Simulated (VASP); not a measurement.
# TiO2: single point with PBEsol+U

Crystal: TiO2.

```xyz
12
Lattice="6.1536 -1.8835 0.0000 6.1536 1.8835 0.0000 -1.9283 0.0000 6.3290" Properties=species:S:1:pos:R:3 pbc="T T T"
Ti   10.5189    0.0000    1.8329
Ti    1.8562    0.0000    1.7959
Ti   -0.1400    0.0000    4.4961
Ti    8.5226    0.0000    4.5330
O     3.8886    0.0000    1.8569
O     1.9846    0.0000    4.1297
O     8.7534    0.0000    6.2992
O     8.3943    0.0000    2.1993
O    10.3741    0.0000    3.9874
O     1.6255    0.0000    0.0298
O     6.4903    0.0000    4.4721
O     0.0047    0.0000    2.3416
```

```
Program                : VASP 6.6.1
Task                   : single point
Functional             : PBEsol
Potentials or basis    : VASP PAW PBE potentials, release 64 (Ti_sv, O)
Cutoff                 : 600 eV
k mesh                 : 8 × 8 × 4
Occupations            : fermi-dirac, width 0.05 eV
Spin                   : no spin polarisation
Hubbard terms          : Ti d U = 6.0 eV
Dipole correction      : no
Further INCAR settings : ALGO = Normal; EDIFF = 1e-06; NBANDS = 60
```

```
Pressure               : 4.1 GPa
Largest force          : 0.819 eV/Å
Band gap on the k mesh : 3.52 eV (least direct gap 3.74 eV)
```

Forces on the atoms (eV/Å):
```
Ti  -0.604  0.000  0.327
Ti   0.235  0.000  0.785
Ti   0.604  0.000 -0.327
Ti  -0.235  0.000 -0.785
O   -0.074  0.000  0.010
O   -0.095  0.000 -0.182
O    0.122  0.000  0.445
O    0.095  0.000  0.182
O   -0.342  0.000 -0.398
O   -0.122  0.000 -0.445
O    0.074  0.000 -0.010
O    0.342  0.000  0.398
```

Stress tensor (GPa, compression positive):
```
4.00 0.00 0.82
0.00 5.30 0.00
0.82 0.00 2.91
```

Levels at points of the mesh, in eV from the valence-band top:
| k point | band 45 | band 46 | band 47 | band 48 | band 49 | band 50 | band 51 | band 52 |
| --- | --- | --- | --- | --- | --- | --- | --- | --- |
| (0.00, 0.00, 0.00) | -0.85 | -0.79 | -0.49 | -0.21 | 3.52 | 3.82 | 3.88 | 3.95 |
| (0.50, 0.00, 0.00) | -0.91 | -0.61 | -0.21 | -0.12 | 3.80 | 3.81 | 4.27 | 4.29 |
| (0.50, 0.50, 0.00) | -0.97 | -0.69 | -0.49 | -0.15 | 3.69 | 3.72 | 3.98 | 4.19 |
| (0.00, 0.00, 0.50) | -0.72 | -0.71 | -0.69 | -0.52 | 3.55 | 3.83 | 3.95 | 3.97 |
| (0.50, 0.00, 0.50) | -0.79 | -0.57 | -0.10 | -0.03 | 3.90 | 3.91 | 4.12 | 4.33 |
| (0.50, 0.50, 0.50) | -1.03 | -0.48 | -0.26 | -0.25 | 3.68 | 3.89 | 4.04 | 4.07 |

Eigenvalues of the final occupation matrices:
```csv
site,spin,trace,eigenvalues
site 1 d,1,0.78,0.10 0.10 0.11 0.24 0.24
site 1 d,2,0.78,0.10 0.10 0.11 0.24 0.24
site 2 d,1,0.80,0.08 0.11 0.13 0.23 0.25
site 2 d,2,0.80,0.08 0.11 0.13 0.23 0.25
site 3 d,1,0.78,0.10 0.10 0.11 0.24 0.24
site 3 d,2,0.78,0.10 0.10 0.11 0.24 0.24
site 4 d,1,0.80,0.08 0.11 0.13 0.23 0.25
site 4 d,2,0.80,0.08 0.11 0.13 0.23 0.25
```

Run time: 11 min on 4 MPI ranks on AMD EPYC 9755 128-Core Processor, with other jobs on the host, peak memory 0.78 GiB a rank.

Caveat: the cell stands under pressure; the PAW data sets were made with another functional, which shifts forces and pressure a little. A k mesh can miss the band edges.
